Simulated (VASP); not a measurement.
Crystal: CuO2.

```
Cu O
1.0
     2.35280    0.00000    0.00000
     0.00000    2.37308    0.00000
     0.00000    0.00000    7.26780
Cu O
1 2
Direct
  0.00000 0.50000 0.00000
  0.00000 0.50000 0.41615
  0.00000 0.50000 0.58385
```

| Quantity | Value |
| --- | --- |
| Program | VASP 6.6.1 |
| Task | relaxation of cell and atoms |
| Functional | PBE |
| Dispersion | D3(BJ) |
| Potentials or basis | VASP PAW PBE potentials, release 64 (Cu, O) |
| Cutoff | 600 eV |
| k mesh | 18 × 18 × 6 |
| Occupations | gaussian, width 0.1 eV |
| Spin | no spin polarisation |

At the start: pressure 1.7 GPa; volume 13.53 Å³/atom.

Q: How do energy, volume and symmetry change on relaxing?

A: Over 75 steps the energy falls by 4.5 meV/atom and the volume is 13.14 Å³/atom (-2.8 %); space group P4/mmm (No. 123, to 0.1 Å) before and after.

The path:
```
step  energy change (eV)  largest force (eV/Å)  pressure (GPa)  volume (Å³)
   1              0.0000                1.1733            1.66        40.58
   3             -0.0088                0.1376           -0.37        40.67
   5             -0.0090                0.0205           -0.19        40.66
   7             -0.0100                0.0409            0.11        40.59
   9             -0.0105                0.0571           -0.19        40.40
  11             -0.0111                0.1586           -0.47        40.35
  13             -0.0112                0.1774           -0.45        40.32
  15             -0.0118                0.1626           -0.16        40.17
  17             -0.0134                0.0731           -0.05        39.55
  19             -0.0135                0.0211           -0.11        39.57
  21             -0.0135                0.0016            0.02        39.57
  23             -0.0135                0.0004           -0.13        39.57
  25             -0.0135                0.0126           -0.11        39.58
  27             -0.0135                0.0000           -0.13        39.57
  29             -0.0135                0.0122           -0.15        39.56
  31             -0.0135                0.0436           -0.12        39.52
  33             -0.0135                0.0323           -0.18        39.52
  35             -0.0136                0.0290           -0.10        39.49
  37             -0.0136                0.0211           -0.05        39.44
  39             -0.0136                0.0001            0.01        39.41
  41             -0.0136                0.0301            0.05        39.42
  43             -0.0136                0.0132            0.36        39.41
  45             -0.0136                0.0154            0.07        39.41
  47             -0.0136                0.0110           -0.02        39.43
  49             -0.0136                0.0084           -0.03        39.44
  51             -0.0136                0.0155           -0.08        39.43
  53             -0.0136                0.0277           -0.16        39.43
  55             -0.0136                0.0276           -0.13        39.43
  57             -0.0136                0.0286           -0.09        39.43
  59             -0.0136                0.0286           -0.09        39.43
  61             -0.0136                0.0263           -0.08        39.43
  63             -0.0136                0.0191           -0.03        39.42
  65             -0.0136                0.0102            0.21        39.42
  67             -0.0136                0.0021           -0.03        39.42
  69             -0.0136                0.0025           -0.08        39.42
  71             -0.0136                0.0016           -0.01        39.42
  73             -0.0136                0.0013            0.07        39.42
  75             -0.0136                0.0018            0.01        39.42
```

Final structure:
```
CELL_PARAMETERS angstrom
2.36779 0.00000 0.00000
0.00000 2.36762 0.00000
0.00000 0.00000 7.03231
ATOMIC_POSITIONS crystal
Cu 0.00000 0.50000 0.00000
O 0.00000 0.50000 0.41211
O 0.00000 0.50000 0.58789
```

Caveat: the standard files for N, O and F lose accuracy on very short bonds; an odd number of electrons without spin polarisation forces a metal; a magnetic or distorted state may lie lower.

Timing: the PBE+D3(BJ) cell relaxation behind this (3 atoms in its input) needed 55 min (wall time) on one MPI rank of Intel Xeon 6975P-C (Granite Rapids). The command was `mpirun -np 1 vasp_std > vasp.out`. The host was shared with other jobs.
